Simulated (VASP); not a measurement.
Here is a VASP 6.6.1 calculation.

POSCAR

```
MgS
1.0
    0.0000000000      2.8258920338      2.8258920338
    2.8258920338      0.0000000000      2.8258920338
    2.8258920338      2.8258920338      0.0000000000
Mg S
1 1
Direct
    0.0000000000      0.0000000000      0.0000000000
    0.2500000000      0.2500000000      0.2500000000
```

INCAR.step1

```
PREC = Accurate
ENCUT = 520
EDIFF = 1E-5
ISMEAR = 0
SIGMA = 0.01
LREAL = False
LASPH = True
NELM = 120
ALGO = Normal
ISIF = 2
LWAVE = True
LCHARG = False
NBANDS = 11
GGA = PE
GGA_COMPAT = False
```

INCAR.step2

```
PREC = Accurate
ENCUT = 520
EDIFF = 1E-6
ISMEAR = 0
SIGMA = 0.01
LREAL = False
LASPH = True
NELM = 120
ALGO = Normal
ISIF = 2
LWAVE = False
LCHARG = False
GGA = PE
LHFCALC = True
HFSCREEN = 0.2079
PRECFOCK = Normal
NBANDS = 11
ISTART = 1
GGA_COMPAT = False
```

Contents of KPOINTS:

```
Automatic mesh
0
Gamma
  6 6 6
```

Potentials or basis: VASP PAW PBE potentials, release 64 (Mg, S).

Launch:

```console
$ cat potpaw_PBE.64/Mg/POTCAR potpaw_PBE.64/S/POTCAR > POTCAR
$ cp INCAR.step1 INCAR
$ mpirun -np 1 vasp_std > vasp.out
$ cp INCAR.step2 INCAR
$ mpirun -np 1 vasp_std > vasp.out
```

Predict the band gap on the k mesh.

4.54 eV.

Predict the pressure.

0.2 GPa.

Caveat: the PAW data sets were made with another functional, which shifts forces and pressure a little. A k mesh can miss the band edges.

Run time: the HSE06 single point behind this (2 atoms in its input) took 15 min of wall time on one MPI rank of virtual AMD Turin. The host was shared with other jobs.
